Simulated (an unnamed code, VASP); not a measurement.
## Al16Au in VASP and in the unnamed code

File INCAR:

```
SYSTEM = Al16Au
  PREC = Accurate
  ENCUT = 520
  EDIFF = 1E-7
  ISMEAR = 0
  SIGMA = 0.1
  LREAL = Auto
  LASPH = .True.
  NELM = 60
  ALGO = Normal
  ISIF = 2
  LWAVE = .False.
  LCHARG = .False.
  LDIPOL = .True.
  IDIPOL = 3
  DIPOL = 0.5 0.5 0.301
  GGA = PE
  IVDW = 12
  NBANDS = 44
```

Contents of KPOINTS:

```
regular mesh
0
Gamma
  5 4 1
  0 0 0
```

Contents of POSCAR:

```
Al16Au
1.0
    5.6324246412      0.0000000000      0.0000000000
    0.0000000000      7.9654513166      0.0000000000
    0.0000000000      0.0000000000     21.2293510975
Al Au
16 1
Direct
    0.2500000000      0.2500000000      0.1884183827
    0.2500000000      0.7500000000      0.1884183827
    0.7500000000      0.2500000000      0.1884183827
    0.7500000000      0.7500000000      0.1884183827
    0.0000000000      0.0000000000      0.2547466541
    0.0000000000      0.5000000000      0.2547466541
    0.5000000000      0.0000000000      0.2547466541
    0.5000000000      0.5000000000      0.2547466541
    0.2500000000      0.2500000000      0.3240951258
    0.2500000000      0.7500000000      0.3240951258
    0.7500000000      0.2500000000      0.3240951258
    0.7500000000      0.7500000000      0.3240951258
    0.0000000000      0.0000000000      0.3876402562
    0.0000000000      0.5000000000      0.3876402562
    0.5000000000      0.0000000000      0.3876402562
    0.5000000000      0.5000000000      0.3876402562
    0.2500000000      0.0625000000      0.4912703667
```

Input for the unnamed code:

```yaml
crystal:
  lattice:
    - [5.6324246412, 0.0, 0.0]
    - [0.0, 7.9654513166, 0.0]
    - [0.0, 0.0, 21.2293510975]
  atoms:
    - { symbol: Al, position: [0.25, 0.25, 0.1884183827] }
    - { symbol: Al, position: [0.25, 0.75, 0.1884183827] }
    - { symbol: Al, position: [0.75, 0.25, 0.1884183827] }
    - { symbol: Al, position: [0.75, 0.75, 0.1884183827] }
    - { symbol: Al, position: [0.0, 0.0, 0.2547466541] }
    - { symbol: Al, position: [0.0, 0.5, 0.2547466541] }
    - { symbol: Al, position: [0.5, 0.0, 0.2547466541] }
    - { symbol: Al, position: [0.5, 0.5, 0.2547466541] }
    - { symbol: Al, position: [0.25, 0.25, 0.3240951258] }
    - { symbol: Al, position: [0.25, 0.75, 0.3240951258] }
    - { symbol: Al, position: [0.75, 0.25, 0.3240951258] }
    - { symbol: Al, position: [0.75, 0.75, 0.3240951258] }
    - { symbol: Al, position: [0.0, 0.0, 0.3876402562] }
    - { symbol: Al, position: [0.0, 0.5, 0.3876402562] }
    - { symbol: Al, position: [0.5, 0.0, 0.3876402562] }
    - { symbol: Al, position: [0.5, 0.5, 0.3876402562] }
    - { symbol: Au, position: [0.25, 0.0625, 0.4912703667] }
basis:
  ecutwfc: 420
kpoints:
  mp_grid: { grid: [5, 4, 1] }
hamiltonian:
  xc: pbe
  dispersion: d3bj
scf:
  occupations: { method: gaussian, width: 0.1 }
output:
  forces: true
  eigenvalues: true
efield:
  axis: 3
  dipole_correction: true
  ramp_width: 0.04
```

Alike in both runs: task single point; functional PBE; dispersion D3(BJ); k mesh 5 × 4 × 1; occupations gaussian, width 0.1 eV; no spin polarisation.

|  | VASP | unnamed code |
| --- | --- | --- |
| version | VASP 6.6.1 | unnamed code |
| potentials or method | VASP PAW PBE potentials, release 64 (Al, Au) | scalar-relativistic, plane waves, PAW |
| plane-wave cutoff (eV) | 520 | 420 |
| valence electrons in the cell | 59 | 67 |

```tsv
	VASP	unnamed code	unnamed code less VASP
gap on the k mesh at the Fermi level (eV)	none	none	-
rms of the force components (eV/Å)	0.247	0.247	-0.0001
```

Atom by atom the forces differ by 0.002 eV/Å (rms over components). A gap of «none» marks a metal or a gap that the smearing closes. VASP's potentials hold 59 valence electrons a cell and the unnamed code's 67, so a difference there can come from the potentials and not from the codes.

Spin-orbit coupling is off throughout.

How long it took:

- unnamed code: 21 s of wall time on 1 thread of an Intel Xeon 6975P-C (Granite Rapids), started by `dft run input.yaml --threads 1 --pin off --max-ram 3072MiB --backend cpu --events-out ev --progress --plain --runs-dir out`.

Each time is that of a single run on a shared host, so it is rough. A run may also have computed things that aren't shown. The unnamed code was a development build. These times show the scale of the cost.
